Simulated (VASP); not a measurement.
## BaTiO3: single point with PBE

The system is BaTiO3.

```
Ba Ti O
1.0
     3.98521    0.00000    0.00000
     0.00000    3.98521    0.00000
     0.00000    0.00000    4.20222
Ba Ti O
1 1 3
Direct
  0.00000 0.00000 0.98926
  0.50000 0.50000 0.47206
  0.50000 0.50000 0.04090
  0.50000 0.00000 0.52039
  0.00000 0.50000 0.52039
```

```
Program                : VASP 6.6.1
Task                   : single point
Functional             : PBE
Potentials or basis    : VASP PAW PBE potentials, release 64 (Ba_sv, Ti_sv, O)
Cutoff                 : 520 eV
k mesh                 : 8 × 8 × 8
Occupations            : gaussian, width 0.05 eV
Spin                   : collinear spin
Starting moments       : [0.0, 1.0, 0.0, 0.0, 0.0] μB
Dipole correction      : no
Further INCAR settings : ALGO = Normal; EDIFF = 1e-06; NBANDS = 32
```

```json
{"Pressure": "1.6 GPa", "Largest force": "0.084 eV/Å", "Band gap on the k mesh": "1.79 eV (least direct gap 2.36 eV)", "Net moment": "0.00 μB per cell", "Valence electrons inside the program's atomic spheres": "Ba 7.96; Ti 10.25; O 5.03, 5.02 (each value once)"}
```

Forces in eV/Å, atoms in the order of the input:
```
Ba   0.000  0.000  0.049
Ti   0.000  0.000  0.084
O    0.000  0.000 -0.083
O    0.000  0.000 -0.025
O    0.000  0.000 -0.025
```

Levels at points of the mesh, in eV from the valence-band top:
Spin up:
```tsv
k point	band 17	band 18	band 19	band 20	band 21	band 22	band 23	band 24
(0.00, 0.00, 0.00)	-1.33	-0.94	-0.57	-0.57	1.79	2.44	2.44	4.01
(0.50, 0.00, 0.00)	-1.97	-1.72	-1.59	-1.35	2.51	3.42	3.53	4.08
(0.50, 0.50, 0.00)	-2.05	-1.17	-1.17	-0.06	3.56	3.56	3.90	4.08
(0.00, 0.00, 0.50)	-2.07	-2.00	-0.74	-0.74	1.91	3.43	3.43	4.01
(0.50, 0.00, 0.50)	-1.86	-1.18	-1.10	-0.53	3.45	3.47	3.70	4.77
(0.50, 0.50, 0.50)	-2.64	-0.46	-0.46	0.00	3.95	3.95	4.06	5.93
```
Spin down:
| k point | band 17 | band 18 | band 19 | band 20 | band 21 | band 22 | band 23 | band 24 |
| --- | --- | --- | --- | --- | --- | --- | --- | --- |
| (0.00, 0.00, 0.00) | -1.33 | -0.94 | -0.57 | -0.57 | 1.79 | 2.44 | 2.44 | 4.01 |
| (0.50, 0.00, 0.00) | -1.97 | -1.72 | -1.59 | -1.35 | 2.51 | 3.42 | 3.53 | 4.08 |
| (0.50, 0.50, 0.00) | -2.05 | -1.17 | -1.17 | -0.06 | 3.56 | 3.56 | 3.90 | 4.08 |
| (0.00, 0.00, 0.50) | -2.07 | -2.00 | -0.74 | -0.74 | 1.91 | 3.43 | 3.43 | 4.01 |
| (0.50, 0.00, 0.50) | -1.86 | -1.18 | -1.10 | -0.53 | 3.45 | 3.47 | 3.70 | 4.77 |
| (0.50, 0.50, 0.50) | -2.64 | -0.46 | -0.46 | 0.00 | 3.95 | 3.95 | 4.06 | 5.93 |

It took 2.9 min on 1 thread of AMD EPYC 9R45 96-Core Processor (Zen 5) (shared host), peak memory 0.34 GiB.

Caveat: spin-orbit coupling is left out, which moves the levels of the heavy elements. PBE gaps usually lie below the measured ones, often by a third to a half.
